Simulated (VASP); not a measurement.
# Hg (P6/mmm) in VASP: relaxation of cell and atoms with r2SCAN

Aim: the relaxation of cell and atoms of Hg with r2SCAN.

Program: VASP 6.6.1. These are calculated values, not measurements. Logs are shortened: lines on timing, memory, paths and dates and some standing lists are left out, and cuts for length are marked.

## Step 1: The cell of the first run

The structure is hexagonal, space group P6/mmm (No. 191). The conventional cell has a = 5.071 Å, b = 5.071 Å, c = 3.108 Å, α = 90.00°, β = 90.00°, γ = 120.00°. Hg (site symmetry 6/mmm) has 14 Hg at 3.11 to 3.31 Å within 4.1 Å. Within 3.9 Å of Hg (site symmetry -6m2) lie 11 Hg at 2.93 to 3.31 Å.

## Step 2: Relaxation of cell and atoms, r2SCAN

POSCAR reads:

```
Hg
1.0
    5.0707881349      0.0000000000      0.0000000000
   -2.5353940674      4.3914313420      0.0000000000
    0.0000000000      0.0000000000      3.1083931267
Hg
3
Direct
    0.0000000000      0.0000000000      0.0000000000
    0.3333333333      0.6666666667      0.5000000000
    0.6666666667      0.3333333333      0.5000000000
```

INCAR.step1 reads:

```
SYSTEM = Hg
PREC = Accurate ; ENCUT = 600
ISMEAR = -1 ; SIGMA = 0.1
LREAL = .FALSE. ; LASPH = .TRUE.
NELM = 80 ; GGA = PE
ALGO = Normal ; EDIFF = 1E-4
LWAVE = .TRUE. ; LCHARG = .FALSE.
```

INCAR.step2 reads:

```
SYSTEM = Hg
PREC = Accurate ; ENCUT = 600
EDIFF = 1E-6 ; ISMEAR = -1
SIGMA = 0.1 ; LREAL = .FALSE.
LASPH = .TRUE. ; NELM = 80
ALGO = Normal ; ISIF = 3
LWAVE = .FALSE. ; LCHARG = .FALSE.
METAGGA = R2SCAN ; LMIXTAU = .TRUE.
IBRION = 2 ; NSW = 80
EDIFFG = -0.01 ; ISTART = 1
```

KPOINTS reads:

```
Automatic mesh
0
G
  7 7 10
  0 0 0
```

Potentials or basis: VASP PAW PBE potentials, release 64 (Hg).

Run with:

```console
$ cat potpaw_PBE.64/Hg/POTCAR > POTCAR
$ cp INCAR.step1 INCAR
$ mpirun -np 1 vasp_std > vasp.out
$ cp INCAR.step2 INCAR
$ mpirun -np 1 vasp_std > vasp.out
```

OUTCAR:

```text
SYSTEM = Hg
   PREC = Accurate
   ENCUT = 600
   EDIFF = 1E-6
   ISMEAR = -1
   LREAL = .FALSE.
   LASPH = .TRUE.
   NELM = 80
   ISIF = 3
   METAGGA = R2SCAN
   IBRION = 2
   NSW = 80
   EDIFFG = -0.01
   ISTART = 1

 ion  position               nearest neighbor table
   1  0.000  0.000  0.000-   2 3.31   3 3.31   2 3.31   3 3.31   2 3.31   2 3.31   3 3.31   3 3.31
                             3 3.31   3 3.31   2 3.31   2 3.31
   2  0.333  0.667  0.500-   3 2.93   3 2.93   3 2.93   1 3.31   1 3.31   1 3.31   1 3.31   1 3.31
                             1 3.31
   3  0.667  0.333  0.500-   2 2.93   2 2.93   2 2.93   1 3.31   1 3.31   1 3.31   1 3.31   1 3.31
                             1 3.31

  LATTYP: Found a hexagonal cell.
 ALAT       =     5.0707881349
 C/A-ratio  =     0.6130000000

  Lattice vectors:

 A1 = (   5.0707881349,   0.0000000000,   0.0000000000)
 A2 = (  -2.5353940674,   4.3914313420,   0.0000000000)
 A3 = (   0.0000000000,   0.0000000000,   3.1083931267)

Analysis of symmetry for initial positions (statically):
=====================================================================
 Subroutine PRICEL returns:
 Original cell was already a primitive cell.

 Routine SETGRP: Setting up the symmetry group for a
 hexagonal supercell.

 Subroutine GETGRP returns: Found 24 space group operations
 (whereof 24 operations were pure point group operations)
 out of a pool of 24 trial point group operations.

The static configuration has the point symmetry D_6h.

Analysis of symmetry for dynamics (positions and initial velocities):
=====================================================================
 Subroutine PRICEL returns:
 Original cell was already a primitive cell.

 Routine SETGRP: Setting up the symmetry group for a
 hexagonal supercell.

 Subroutine GETGRP returns: Found 24 space group operations
 (whereof 24 operations were pure point group operations)
 out of a pool of 24 trial point group operations.

The dynamic configuration has the point symmetry D_6h.

 Subroutine INISYM returns: Found 24 space group operations
 (whereof 24 operations are pure point group operations),
 and found     1 'primitive' translations

----------------------------------------------------------------------------------------

                                     Primitive cell

[... 98 lines left out ...]
   ISIF   =      3    stress and relaxation
   ISYM   =      2    0-nonsym 1-usesym 2-fastsym
   POTIM  = 0.5000    time-step for ionic-motion
   TEBEG  =    0.0;   TEEND  =   0.0 temperature during run
   PSTRESS=    0.0 pullay stress
   NELECT =      36.0000    total number of electrons
   NUPDOWN=      -1.0000    fix difference up-down
   EMIN   =  10.00;   EMAX   =-10.00  energy-range for DOS
   EFERMI =   0.00;   METHOD = LEGACY
   ISMEAR =    -1;   SIGMA  =   0.10  broadening in eV -4-tet -1-fermi 0-gaus
   EFERMI_NEDOS =   21; number of points for ismear=-14 and -15
   IALGO  =     38    algorithm
   IMIX   =      4    mixing-type and parameters
     AMIX     =   0.40;   BMIX     =  1.00
     AMIX_MAG =   1.60;   BMIX_MAG =  1.00
  volume/ion in A,a.u.               =      23.07       155.70
  Fermi-wavevector in a.u.,A,eV,Ry     =   1.316547  2.487914 23.582938  1.733297
  Thomas-Fermi vector in A             =   2.446652
   LORBIT       =      0    0 simple, 1 ext, 2 COOP (PROOUT), +10 PAW based schemes
   METAGGA = R2SCAN    functional components
   LHFCALC =     F    Hartree Fock is set to
   AEXX    =    0.0000 exact exchange contribution
   IVDW    =     0    specifies the selected vdW correction
   LEPSILON=     F    determine dielectric tensor
   LRPA    =     F    only Hartree local field effects (RPA)
 conjugate gradient relaxation of ions
 non-spin polarized calculation
  energy-cutoff  :      600.00
  volume of cell :       69.22
 maximum number of plane-waves:      2334
 NGX is ok and might be reduce to    42

--------------------------------------- Ionic step        1  -------------------------------------------

 number of electron      36.0000004 magnetization

 Free energy of the ion-electron system (eV)
  ---------------------------------------------------
  ext. energy  EPLUGINS =         0.00000000
  ---------------------------------------------------
  free energy    TOTEN  =      -147.88357444 eV

  energy without entropy =     -147.86325241  energy(sigma->0) =     -147.87341342

------------------------ aborting loop because EDIFF is reached ----------------------------------------

  FORCE on cell =-STRESS in cart. coord.  units (eV):
  Direction    XX          YY          ZZ          XY          YZ          ZX
  --------------------------------------------------------------------------------------
  -------------------------------------------------------------------------------------
  Total        3.0416329      3.0416329      2.1617851      0.0000000      0.0000000      0.0000000
  in kB       70.4044118     70.4044118     50.0386518      0.0000000      0.0000000      0.0000000
  external PRESSURE =      63.6158251 kB  Pullay stress =       0.0000000 kB
[... 283 lines left out ...]
--------------------------------------- Ionic step        9  -------------------------------------------

 number of electron      35.9999998 magnetization

 Free energy of the ion-electron system (eV)
  ---------------------------------------------------
  ext. energy  EPLUGINS =         0.00000000
  ---------------------------------------------------
  free energy    TOTEN  =      -148.09737522 eV

  energy without entropy =     -148.08365080  energy(sigma->0) =     -148.09051301

 E-fermi :   1.6037     XC(G=0): -10.5988

 val. band max:        1.4209108495   @ k =   0.2857   0.0000   0.0000
 cond. band min:       1.6194208841   @ k =   0.0000   0.0000   0.3000
 fundamental gap:      0.1985100346
 Fermi energy:         1.6036863332

 k-point     1 :       0.0000    0.0000    0.0000
  band No.  band energies     occupation
      1      -6.5852      2.00000
      2      -6.1723      2.00000
      3      -5.7628      2.00000
      4      -5.5989      2.00000
      5      -5.4192      2.00000
      6      -5.4192      2.00000
[... 589 lines left out ...]
     21       7.1316      0.00000
     22       8.1408      0.00000

 [... further k-points ...]

------------------------ aborting loop because EDIFF is reached ----------------------------------------

  FORCE on cell =-STRESS in cart. coord.  units (eV):
  Direction    XX          YY          ZZ          XY          YZ          ZX
  --------------------------------------------------------------------------------------
  -------------------------------------------------------------------------------------
  Total        0.0130281      0.0130281      0.0123397      0.0000000     -0.0000000     -0.0000000
  in kB        0.2549969      0.2549969      0.2415214      0.0000000     -0.0000000     -0.0000000
  external PRESSURE =       0.2505051 kB  Pullay stress =       0.0000000 kB
[... 18 lines left out ...]
  FREE ENERGIE OF THE ION-ELECTRON SYSTEM (eV)
  ---------------------------------------------------
  free  energy   TOTEN  =      -148.0973752209 eV

  energy  without entropy=     -148.0836507971  energy(sigma->0) =     -148.09051301

 reached required accuracy - stopping structural energy minimisation
```

OUTCAR.step1:

```text
SYSTEM = Hg
   PREC = Accurate
   ENCUT = 600
   ISMEAR = -1
   LREAL = .FALSE.
   LASPH = .TRUE.
   NELM = 80
[... 827 lines left out ...]
      0.00000      0.00000      0.00000        -0.000000      0.000000     -0.000000
     -0.00000      2.92762      1.55420         0.000000     -0.000000     -0.000000
      2.53539      1.46381      1.55420        -0.000000      0.000000      0.000000
 -----------------------------------------------------------------------------------
    total drift:                               -0.000000      0.000000     -0.000000

  FREE ENERGIE OF THE ION-ELECTRON SYSTEM (eV)
  ---------------------------------------------------
  free  energy   TOTEN  =        -0.2146722847 eV

  energy  without entropy=       -0.1928597915  energy(sigma->0) =       -0.20376604
```

It took 16 min on 1 thread of Intel Xeon 6975P-C (Granite Rapids), shared host; peak memory 0.28 GiB.

What came out:

```yaml
Free_energy: -148.0974 eV
Relaxed_volume: 27.29 Å³/atom
Relaxed_cell: a = 5.440 Å, b = 5.440 Å, c = 3.194 Å, α = 90.00°, β = 90.00°, γ = 120.00°
Space_group_after_relaxing_to_0.1_Å: P6/mmm (No. 191)
Energy_gained_by_relaxing: 71.3 meV/atom
Ionic_steps: 9
Pressure_after_relaxing: 0.0 GPa
Band_gap_on_the_k_mesh: zero (bands 18 and 19 overlap by 2.81 eV)
```

The path:
```tsv
step	energy change (eV)	largest force (eV/Å)	pressure (GPa)	volume (Å³)
1	0.0000	0.0000	6.36	69.22
2	-0.2007	0.0000	0.97	78.80
3	-0.2086	0.0000	-0.49	84.21
4	-0.2114	0.0000	-0.09	82.45
5	-0.2114	0.0000	0.01	82.17
6	-0.2122	0.0000	-0.01	82.11
7	-0.2136	0.0000	0.01	81.94
8	-0.2117	0.0000	0.09	81.55
9	-0.2138	0.0000	0.03	81.86
```

Final structure:
```
Hg
1.0
     5.43958    0.00000    0.00000
    -2.71979    4.71081    0.00000
     0.00000    0.00000    3.19446
Hg
3
Direct
  0.00000 0.00000 0.00000
  0.33333 0.66667 0.50000
  0.66667 0.33333 0.50000
```

Caveat: the volume moved by over 15 % at a fixed basis, so the end points are rough; the PAW data sets were made with another functional, which shifts forces and pressure a little; spin-orbit coupling is left out, which moves the levels of the heavy elements.

The gap in the log of VASP goes by the Fermi energy; the results here count the filled bands.